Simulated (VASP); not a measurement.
Input of a VASP 6.6.1 run:

File POSCAR:

```
Be
1.0
   -1.1071936767      1.1071936767      1.6844336601
    1.1071936767     -1.1071936767      1.6844336601
    1.1071936767      1.1071936767     -1.6844336601
Be
1
Direct
    0.0000000000      0.0000000000      0.0000000000
```

The input INCAR.step1:

```
ALGO = Normal ; EDIFF = 1E-5
EDIFFG = -0.005 ; ENCUT = 660
GGA = PE ; GGA_COMPAT = False
IBRION = 2 ; ISIF = 3
ISMEAR = 0 ; LASPH = True
LCHARG = False ; LREAL = False
LWAVE = True ; NELM = 120
NELMIN = 4 ; NSW = 100
PREC = Accurate ; SIGMA = 0.1
```

Contents of INCAR.step2:

```
ALGO = Normal ; EDIFF = 1E-7
EDIFFG = -0.04 ; ENCUT = 660
GGA_COMPAT = False ; IBRION = 2
ISIF = 3 ; ISMEAR = 0
ISTART = 1 ; LASPH = True
LCHARG = False ; LMIXTAU = True
LREAL = False ; LWAVE = False
METAGGA = R2SCAN ; NELM = 120
NELMIN = 4 ; NSW = 90
PREC = Accurate ; SIGMA = 0.1
```

The input KPOINTS:

```
k-points
0
Gamma
  10 10 10
```

Potentials or basis: VASP PAW PBE potentials, release 64 (Be).

The run is started by

```bash
$ cat potpaw_PBE.64/Be/POTCAR > POTCAR
$ cp INCAR.step1 INCAR
$ mpirun -np 1 vasp_std > vasp.out
$ cp INCAR.step2 INCAR
$ mpirun -np 1 vasp_std > vasp.out
```

(1) Estimate the relaxed volume.

(2) Predict the band gap on the k mesh.

Answers

(1) 7.86 Å³/atom.

(2) zero (bands 1 and 2 overlap by 0.40 eV).

Caveat: the PAW data sets were made with another functional, which shifts forces and pressure a little.

Run time: the r2SCAN cell relaxation behind this took 96 s of wall time on one MPI rank of Intel Xeon 8481C. The host was shared, so the time is rough.
